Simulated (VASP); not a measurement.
Input of a VASP 6.6.1 run:

Contents of INCAR:

```
SYSTEM = Cu
PREC     = Accurate       ! precision mode
ENCUT    = 600            ! plane-wave cutoff, eV
EDIFF    = 1E-6           ! SCF threshold, eV
ISMEAR   = 0              ! smearing method
SIGMA    = 0.1            ! smearing width, eV
LREAL    = .False.        ! projectors in reciprocal space
LASPH    = .True.         ! aspherical terms in the spheres
NELM     = 120            ! most SCF steps
ALGO     = Normal         ! electronic algorithm
ISIF     = 2              ! what is computed and relaxed
LWAVE    = .False.        ! write WAVECAR
LCHARG   = .True.         ! write CHGCAR
GGA      = PS             ! functional
LELF     = .True.         ! ELF
LVHAR    = .True.       
NBANDS   = 12             ! bands
GGA_COMPAT= .False.
```

KPOINTS

```
Automatic mesh
0
Gamma
  8 8 8
  0 0 0
```

The input POSCAR:

```
Cu
1.0
    0.0000000000      1.7909550000      1.7909550000
    1.7909550000      0.0000000000      1.7909550000
    1.7909550000      1.7909550000      0.0000000000
Cu
1
Direct
    0.0000000000      0.0000000000      0.0000000000
```

Potentials or basis: VASP PAW PBE potentials, release 64 (Cu).

Run with:

```sh
$ cat potpaw_PBE.64/Cu/POTCAR > POTCAR
$ mpirun -np 1 vasp_std > vasp.out
```

(1) Predict the pressure.

(2) Predict the band gap on the k mesh.

## Answers

(1) -0.8 GPa.

(2) zero (an odd number of electrons rules out a gap without spin polarisation).

Caveat: the k points lie up to 0.38 Å⁻¹ apart, too coarse for converged energies and pressures of a metal; the PAW data sets were made with another functional, which shifts forces and pressure a little.

Timing: the PBEsol single point behind this took 9.9 s on one MPI rank of Intel Xeon (Emerald Rapids). The host was shared with other jobs, which can slow a run.
